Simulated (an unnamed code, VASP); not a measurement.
## One calculation of PbSe, two programs

```
Pb Se
1.0
     0.00000    3.08570    3.08570
     3.08570    0.00000    3.08570
     3.08570    3.08570    0.00000
Pb Se
1 1
Direct
  0.00000 0.00000 0.00000
  0.50000 0.50000 0.50000
```

Alike in both runs: functional HSE06; k mesh 6 × 6 × 6; occupations gaussian, width 0.02 eV; no spin polarisation.

The unnamed code relaxed the structure, and its values are those at the end. VASP's run is a single point on that final structure, the one shown.

|  | VASP | unnamed code |
| --- | --- | --- |
| version | VASP 6.6.1 | unnamed code |
| potentials or method | VASP PAW PBE potentials, release 64 (Pb_d, Se) | scalar-relativistic, plane waves, PAW |
| plane-wave cutoff (eV) | 400 | 420 |
| valence electrons in the cell | 20 | 30 |

|  | VASP | unnamed code | unnamed code less VASP |
| --- | --- | --- | --- |
| gap on the k mesh at the Fermi level (eV) | 0.79 | 0.78 | -0.013 |
| least direct gap on the mesh (eV) | 0.79 | 0.78 | -0.013 |
| pressure (GPa) | -0.1 | 0.0 | +0.11 |

The functional is the same, so the differences come from potentials, cutoffs and numerics. VASP's potentials hold 20 valence electrons a cell and the unnamed code's 30, so a difference there can come from the potentials and not from the codes.

Spin-orbit coupling is off throughout.

Time and hardware:

|  | unnamed code | VASP |
| --- | --- | --- |
| wall time | 53 s | not given |
| run on | 4 threads | 1 core |
| processor | Arm Neoverse V2 | Intel Xeon 8259CL |
| launch command | `dft run input.yaml --threads 4 --pin off --max-ram 10240MiB --backend cpu --events-out ev --progress --plain --runs-dir out` | `mpirun -np 1 vasp_std > vasp.out` |

Each time is that of a single run on a shared host, so it is rough. The unnamed code's time covers its whole relaxation, of 4 steps. The unnamed code was a development build.
